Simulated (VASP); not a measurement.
# PaTe2 (P4_2/mnm) in VASP: a series of runs

The runs below take PaTe2 through single point, with PBE.

Everything below comes from runs of VASP 6.6.1. Logs are shortened: lines on timing, memory, paths and dates and some standing lists are left out, and cuts for length are marked.

### Step 1. The cell of the first run

The structure is tetragonal, space group P4_2/mnm (No. 136). The conventional cell has a = 7.369 Å, b = 7.369 Å, c = 4.108 Å, α = 90.00°, β = 90.00°, γ = 90.00°. Within 4.2 Å of Pa (site symmetry mmm) lie 6 Te at 3.01 Å and 2 Pa at 4.11 Å. Te (site symmetry m2m) has 3 Pa at 3.01 Å and 11 Te at 4.11 to 4.39 Å within 4.4 Å.

### Step 2. Single point, PBE, collinear spin (37.17 Å³/atom)

File INCAR:

```
SYSTEM = PaTe2
  PREC = Accurate
  ENCUT = 520
  EDIFF = 1E-6
  ISMEAR = 0
  SIGMA = 0.05
  LREAL = .False.
  LASPH = .True.
  NELM = 150
  ALGO = Normal
  ISIF = 2
  LWAVE = .False.
  LCHARG = .False.
  ISPIN = 2
  MAGMOM = 0.88 0.88 0 0 0 0
  LORBIT = 11
  LMAXMIX = 6
  GGA = PE
  NBANDS = 38
```

File KPOINTS:

```
Automatic mesh
0
Gamma
  4 4 8
  0 0 0
```

File POSCAR:

```
PaTe2
1.0
    7.3685193666      0.0000000000      0.0000033023
    0.0000000000      7.3685193666      0.0000000000
   -0.0000018409      0.0000000000      4.1077348311
Pa Te
2 4
Direct
    0.0000000000      0.0000000000      0.0000000000
    0.5000000000      0.5000000000      0.5000000000
    0.2892502493      0.2892502493      0.0000000000
    0.7892502493      0.2107497507      0.5000000000
    0.2107497507      0.7892502493      0.5000000000
    0.7107497507      0.7107497507      0.0000000000
```

Potentials or basis: VASP PAW PBE potentials, release 64 (Pa, Te).

Command:

```bash
$ cat potpaw_PBE.64/Pa/POTCAR potpaw_PBE.64/Te/POTCAR > POTCAR
$ mpirun -np 1 vasp_std > vasp.out
```

OUTCAR:

```text
SYSTEM = PaTe2
   PREC = Accurate
   ENCUT = 520
   EDIFF = 1E-6
   ISMEAR = 0
   LREAL = .False.
   LASPH = .True.
   NELM = 150
   ISIF = 2
   ISPIN = 2
   LORBIT = 11
   GGA = PE

 ion  position               nearest neighbor table
   1  0.000  0.000  0.000-   4 3.01   5 3.01   4 3.01   5 3.01   3 3.01   6 3.01
   2  0.500  0.500  0.500-   3 3.01   6 3.01   3 3.01   6 3.01   5 3.01   4 3.01
   3  0.289  0.289  0.000-   2 3.01   2 3.01   1 3.01
   4  0.789  0.211  0.500-   1 3.01   1 3.01   2 3.01
   5  0.211  0.789  0.500-   1 3.01   1 3.01   2 3.01
   6  0.711  0.711  0.000-   2 3.01   2 3.01   1 3.01

  LATTYP: Found a simple tetragonal cell.
 ALAT       =     7.3685193666
 C/A-ratio  =     0.5574708604

  Lattice vectors:

 A1 = (   7.3685193666,   0.0000000000,   0.0000033023)
 A2 = (   0.0000000000,   7.3685193666,   0.0000000000)
 A3 = (  -0.0000018409,   0.0000000000,   4.1077348311)

Analysis of symmetry for initial positions (statically):
=====================================================================
 Subroutine PRICEL returns:
 Original cell was already a primitive cell.

 Routine SETGRP: Setting up the symmetry group for a
 simple tetragonal supercell.

 Subroutine GETGRP returns: Found 16 space group operations
 (whereof  8 operations were pure point group operations)
 out of a pool of 16 trial point group operations.

The static configuration has the point symmetry D_2h.
 The point group associated with its full space group is D_4h.

Analysis of symmetry for dynamics (positions and initial velocities):
=====================================================================
 Subroutine PRICEL returns:
 Original cell was already a primitive cell.

 Routine SETGRP: Setting up the symmetry group for a
 simple tetragonal supercell.

 Subroutine GETGRP returns: Found 16 space group operations
 (whereof  8 operations were pure point group operations)
 out of a pool of 16 trial point group operations.

The dynamic configuration has the point symmetry D_2h.
 The point group associated with its full space group is D_4h.

Analysis of structural, dynamic, and magnetic symmetry:
=====================================================================
 Subroutine PRICEL returns:
 Original cell was already a primitive cell.

 Routine SETGRP: Setting up the symmetry group for a
 simple tetragonal supercell.

[... 148 lines left out ...]
 maximum number of plane-waves:      6027
 NGX is ok and might be reduce to    56
   NGX = 27   NGY = 27   NGZ = 15

 number of electron      49.9999997 magnetization       1.9998128

 Free energy of the ion-electron system (eV)
  ---------------------------------------------------
  ext. energy  EPLUGINS =         0.00000000
  ---------------------------------------------------
  free energy    TOTEN  =       -35.26554640 eV

  energy without entropy =      -35.26543189  energy(sigma->0) =      -35.26548914

 E-fermi :   5.9703     XC(G=0):  -8.9210

 val. band max:        5.8891396149   @ k =   0.2500   0.0000  -0.0000
 cond. band min:       6.0371876019   @ k =   0.5000   0.5000  -0.0000
 fundamental gap:      0.1480479870
 Fermi energy:         5.9703499195

 spin component 1

 k-point     1 :       0.0000    0.0000    0.0000
  band No.  band energies     occupation
      1     -36.7979      1.00000
      2     -36.7974      1.00000
      3     -13.5055      1.00000
      4     -13.5055      1.00000
      5     -13.3875      1.00000
      6     -13.3875      1.00000
[... 949 lines left out ...]
     36       6.6716      0.00000
     37       6.7411      0.00000

 [... further k-points ...]

 spin component 2

 k-point     1 :       0.0000    0.0000    0.0000
  band No.  band energies     occupation
      1     -36.3353      1.00000
      2     -36.3348      1.00000
      3     -13.3012      1.00000
      4     -13.3012      1.00000
      5     -12.9686      1.00000
      6     -12.9686      1.00000
[... 949 lines left out ...]
     36       6.9649      0.00000
     37       7.0244      0.00000

 [... further k-points ...]

 [bands above 37 left out]

------------------------ aborting loop because EDIFF is reached ----------------------------------------

  FORCE on cell =-STRESS in cart. coord.  units (eV):
  Direction    XX          YY          ZZ          XY          YZ          ZX
  --------------------------------------------------------------------------------------
  -------------------------------------------------------------------------------------
  Total        3.7207566      3.7207566      3.5129501     -0.0000000      0.0000000      0.0000001
  in kB       26.7287706     26.7287706     25.2359527     -0.0000000      0.0000000      0.0000007
  external PRESSURE =      26.2311647 kB  Pullay stress =       0.0000000 kB

 VOLUME and BASIS-vectors are now :
 -----------------------------------------------------------------------------
  energy-cutoff  :      520.00
  volume of cell :      223.03
      direct lattice vectors                 reciprocal lattice vectors
     7.368519367  0.000000000  0.000003302     0.135712475  0.000000000  0.000000061
     0.000000000  7.368519367  0.000000000     0.000000000  0.135712475  0.000000000
    -0.000001841  0.000000000  4.107734831    -0.000000109  0.000000000  0.243443173

 POSITION                                       TOTAL-FORCE (eV/Angst)
 -----------------------------------------------------------------------------------
      0.00000      0.00000      0.00000        -0.000000      0.000000     -0.000000
      3.68426      3.68426      2.05387        -0.000000      0.000000     -0.000000
      2.13135      2.13135      0.00000         0.008859      0.008859      0.000000
      5.81560      1.55291      2.05387         0.008859     -0.008859      0.000000
      1.55291      5.81561      2.05387        -0.008859      0.008859     -0.000000
      5.23717      5.23717      0.00000        -0.008859     -0.008859     -0.000000
 -----------------------------------------------------------------------------------
    total drift:                                0.000000     -0.000000      0.000000

  FREE ENERGIE OF THE ION-ELECTRON SYSTEM (eV)
  ---------------------------------------------------
  free  energy   TOTEN  =       -35.2655463974 eV

  energy  without entropy=      -35.2654318882  energy(sigma->0) =      -35.26548914

 total charge

# of ion       s       p       d       f       tot
--------------------------------------------------
    1        2.152   5.887   1.099   1.417  10.555
    2        2.152   5.887   1.099   1.417  10.555
    3        1.358   2.107   0.023   0.000   3.489
    4        1.358   2.107   0.023   0.000   3.489
    5        1.358   2.107   0.023   0.000   3.489
    6        1.358   2.107   0.023   0.000   3.489
--------------------------------------------------
tot          9.738  20.202   2.291   2.834  35.065

 magnetization (x)

# of ion       s       p       d       f       tot
--------------------------------------------------
    1        0.016   0.015   0.163   0.700   0.893
    2        0.016   0.015   0.163   0.700   0.893
    3       -0.004  -0.041   0.009   0.000  -0.036
    4       -0.004  -0.041   0.009   0.000  -0.036
    5       -0.004  -0.041   0.009   0.000  -0.036
    6       -0.004  -0.041   0.009   0.000  -0.036
--------------------------------------------------
tot          0.017  -0.135   0.361   1.400   1.643
```

Run time: 11 min. Hardware: 1 thread of AMD EPYC 7R43 (Zen 3), shared host; peak memory 0.58 GiB.

Results:

```
Free energy                                           : -35.2655 eV
Pressure                                              : 2.6 GPa
Largest force                                         : 0.013 eV/Å
Band gap on the k mesh                                : 0.15 eV (least direct gap 0.26 eV)
Net moment                                            : 2.00 μB per cell
Site moments                                          : Pa +0.89; Te -0.04 μB
Valence electrons inside the program's atomic spheres : Pa 10.55; Te 3.49
```

Forces on the atoms (eV/Å):
```
Pa   0.000  0.000  0.000
Pa   0.000  0.000  0.000
Te   0.009  0.009  0.000
Te   0.009 -0.009  0.000
Te  -0.009  0.009  0.000
Te  -0.009 -0.009  0.000
```

Stress tensor (GPa, compression positive):
```
2.67 0.00 0.00
0.00 2.67 0.00
0.00 0.00 2.52
```

Levels at points of the mesh, in eV from the valence-band top:
Spin up:
```csv
k point,band 24,band 25,band 26,band 27,band 28,band 29
"(0.00, 0.00, 0.00)",-0.36,-0.33,-0.15,0.18,0.18,0.39
"(0.50, 0.00, 0.00)",-1.32,-0.01,-0.01,0.36,0.36,0.40
"(0.50, 0.50, 0.00)",-1.41,-0.25,-0.25,0.15,0.15,0.41
"(0.00, 0.00, 0.50)",-1.47,-0.08,-0.08,0.22,0.22,0.38
"(0.50, 0.00, 0.50)",-1.70,-0.06,-0.06,0.29,0.29,0.33
"(0.50, 0.50, 0.50)",-1.21,-0.07,-0.07,0.35,0.35,0.37
```
Spin down:
```tsv
k point	band 21	band 22	band 23	band 24	band 25	band 26	band 27	band 28
(0.00, 0.00, 0.00)	-1.51	-1.35	-1.09	-0.34	0.25	0.45	0.55	0.55
(0.50, 0.00, 0.00)	-1.31	-1.31	-1.27	-1.27	0.47	0.47	0.74	0.74
(0.50, 0.50, 0.00)	-1.85	-1.85	-1.19	-1.19	0.36	0.36	0.52	0.52
(0.00, 0.00, 0.50)	-2.29	-2.29	-1.46	-1.46	0.53	0.53	0.69	0.69
(0.50, 0.00, 0.50)	-1.90	-1.90	-1.65	-1.65	0.53	0.53	0.62	0.62
(0.50, 0.50, 0.50)	-1.74	-1.74	-1.16	-1.16	0.65	0.65	0.70	0.70
```

Caveat: spin-orbit coupling is left out, which moves the levels of the heavy elements.

(Continued in part 2 of 2.)

The gap in the log of VASP goes by the Fermi energy; the results here count the filled bands.